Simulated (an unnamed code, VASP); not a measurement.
## CsI: VASP beside the unnamed code

File POSCAR:

```
CsI
1.0
    0.0000000000      4.3710249210      4.3710249210
    4.3710249210      0.0000000000      4.3710249210
    4.3710249210      4.3710249210      0.0000000000
Cs I
1 1
Direct
    0.0000000000      0.0000000000      0.0000000000
    0.2500000000      0.2500000000      0.2500000000
```

Contents of INCAR.step1:

```
PREC = Accurate
ENCUT = 400
EDIFF = 1E-5
ISMEAR = 0
SIGMA = 0.01
LREAL = F
LASPH = T
NELM = 120
ALGO = Normal
ISIF = 2
LWAVE = T
LCHARG = F
NBANDS = 15
GGA = PE
GGA_COMPAT = F
```

File INCAR.step2:

```
PREC = Accurate
ENCUT = 400
EDIFF = 1E-6
ISMEAR = 0
SIGMA = 0.01
LREAL = F
LASPH = T
NELM = 120
ALGO = Normal
ISIF = 2
LWAVE = F
LCHARG = F
GGA = PE
LHFCALC = T
HFSCREEN = 0.2079
PRECFOCK = Normal
NBANDS = 15
ISTART = 1
GGA_COMPAT = F
```

Contents of KPOINTS:

```
Automatic mesh
0
Gamma
  2 2 2
```

Input for the unnamed code:

```yaml
crystal:
  lattice:
    - [0.0, 4.371024921, 4.371024921]
    - [4.371024921, 0.0, 4.371024921]
    - [4.371024921, 4.371024921, 0.0]
  atoms:
    - { symbol: Cs, position: [0.0, 0.0, 0.0] }
    - { symbol: I, position: [0.25, 0.25, 0.25] }
kpoints:
  mp_grid: { grid: [2, 2, 2] }
hamiltonian:
  xc: hse06
scf:
  occupations: { method: fixed }
  n_extra_bands: 4
  max_iter: 57
output:
  forces: true
  stress: true
  eigenvalues: true
basis:
  ecutrho_ratio: 12
```

Alike in both runs: task single point; functional HSE06; k mesh 2 × 2 × 2; no spin polarisation.

```csv
,VASP,unnamed code
version,VASP 6.6.1,unnamed code
potentials or method,"VASP PAW PBE potentials, release 64 (Cs_sv, I)",plane waves
plane-wave cutoff (eV),400,420
occupations,"gaussian, width 0.01 eV",fixed
valence electrons in the cell,16,26
```

```csv
,VASP,unnamed code,unnamed code less VASP
gap on the k mesh at the Fermi level (eV),4.64,4.63,-0.005
pressure (GPa),0.0,0.0,+0.03
```

VASP's potentials hold 16 valence electrons a cell and the unnamed code's 26, so a difference there can come from the potentials and not from the codes. The unnamed code's warnings: stress exchange threshold loose, stress scf threshold loose.

The k mesh is coarse, so the values compare programs but aren't converged. Neither program's run includes spin-orbit coupling.

Time and hardware:

- unnamed code: 11 s of wall time on 4 threads (processor not recorded), started by `dft run input.yaml --threads 4 --pin off --max-ram 3686MiB --backend cpu --events-out ev --progress --plain --runs-dir out`.

Each run was timed once on a host shared with other jobs, which can slow it. A run may also have computed things that aren't shown. The unnamed code was a development build.
